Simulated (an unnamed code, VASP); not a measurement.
## One calculation of HgH3, two programs

```
CELL_PARAMETERS angstrom
4.87780 0.00000 0.00000
0.00000 4.87780 0.00000
0.00000 0.00000 4.87780
ATOMIC_POSITIONS crystal
Hg 0.50000 0.50000 0.50000
Hg 0.00000 0.00000 0.00000
H 0.14135 0.50000 0.50000
H 0.85865 0.50000 0.50000
H 0.50000 0.14135 0.50000
H 0.50000 0.85865 0.50000
H 0.50000 0.50000 0.14135
H 0.50000 0.50000 0.85865
```

Alike in both runs: task relaxation of cell and atoms; functional PBE; k mesh 4 × 4 × 4; occupations gaussian, width 0.1 eV; no spin polarisation.

```csv
,VASP,unnamed code
version,VASP 6.6.1,unnamed code
potentials or method,"VASP PAW PBE potentials, release 64 (Hg_sv_GW, H), cutoff 550 eV","scalar-relativistic, plane waves, PAW"
valence electrons in the cell,46,46
```

VASP gave:

| Property | Result |
| --- | --- |
| gap on the k mesh at the Fermi level, each at its own relaxed structure (eV) | 3.75 |
| relaxed volume (Å³/atom) | 28.40 |
| relaxed length of the cell vector where the two differ most in proportion (Å) | 6.102 |

**Question.** What did the unnamed code give for the same quantities?

**Answer.** gap on the k mesh at the Fermi level, each at its own relaxed structure (eV): 3.98; relaxed volume (Å³/atom): 30.52; relaxed length of the cell vector where the two differ most in proportion (Å): 6.250.

One of these differences is far larger than is usual between the two programs; its cause wasn't traced.

Neither program's run includes spin-orbit coupling. Noted on VASP's run: the volume moved by over 15 %.

How long it took:

|  | VASP | unnamed code |
| --- | --- | --- |
| wall time | not given | 25 s |
| run on | 1 core | 1 thread |
| processor | AMD EPYC 9R45 (Zen 5) | Intel Xeon Platinum 8488C (Sapphire Rapids) |
| launch command | `mpirun -np 1 vasp_std > vasp.out` | `dft run input.yaml --threads 1 --pin off --max-ram 2560MiB --backend cpu --events-out ev --progress --plain --runs-dir out` |

Each time is that of a single run on a shared host, so it is rough. The unnamed code's time covers its whole relaxation, of 13 steps. The unnamed code was a development build. These times show the scale of the cost.
